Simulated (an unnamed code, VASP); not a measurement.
# One calculation of Mg3S2O, two programs

```
Mg S O
1.0
    10.86182    0.00000    0.00000
    -5.43091    9.40661    0.00000
     0.00000    0.00000    4.24359
Mg S O
3 2 1
Cartesian
  0.0000 0.0000 0.0000
  0.0000 6.2711 0.0000
  5.4309 3.1355 0.0000
  0.0000 6.2711 2.1218
  5.4309 3.1355 2.1218
  0.0000 0.0000 2.1218
```

Alike in both runs: functional PBE; k mesh 6 × 6 × 6; occupations gaussian, width 0.02 eV; no spin polarisation.

The unnamed code relaxed the structure, and its values are those at the end. VASP's run is a single point on that final structure, the one shown.

|  | VASP | unnamed code |
| --- | --- | --- |
| version | VASP 6.6.1 | unnamed code |
| potentials or method | VASP PAW PBE potentials, release 64 (Mg, S, O) | scalar-relativistic, plane waves, PAW |
| plane-wave cutoff (eV) | 520 | 420 |
| valence electrons in the cell | 24 | 48 |

```tsv
	VASP	unnamed code	unnamed code less VASP
gap on the k mesh at the Fermi level (eV)	1.53	1.54	+0.011
least direct gap on the mesh (eV)	1.75	1.76	+0.010
pressure (GPa)	0.0	0.0	0.00
```

VASP's potentials hold 24 valence electrons a cell and the unnamed code's 48, so a difference there can come from the potentials and not from the codes. The unnamed code's warnings: xc potential rough in thin density.

How long it took:

- unnamed code: 8.6 min of wall time on 1 thread of an Intel Xeon at 2.5 GHz (Skylake/Cascade Lake), started by `dft run input.yaml --threads 1 --pin off --max-ram 2560MiB --backend cpu --events-out ev --progress --plain --runs-dir out`.

Each time is that of a single run on a host shared with other jobs, which can slow it. The unnamed code's time covers its whole relaxation, of 14 steps. The unnamed code was a development build.
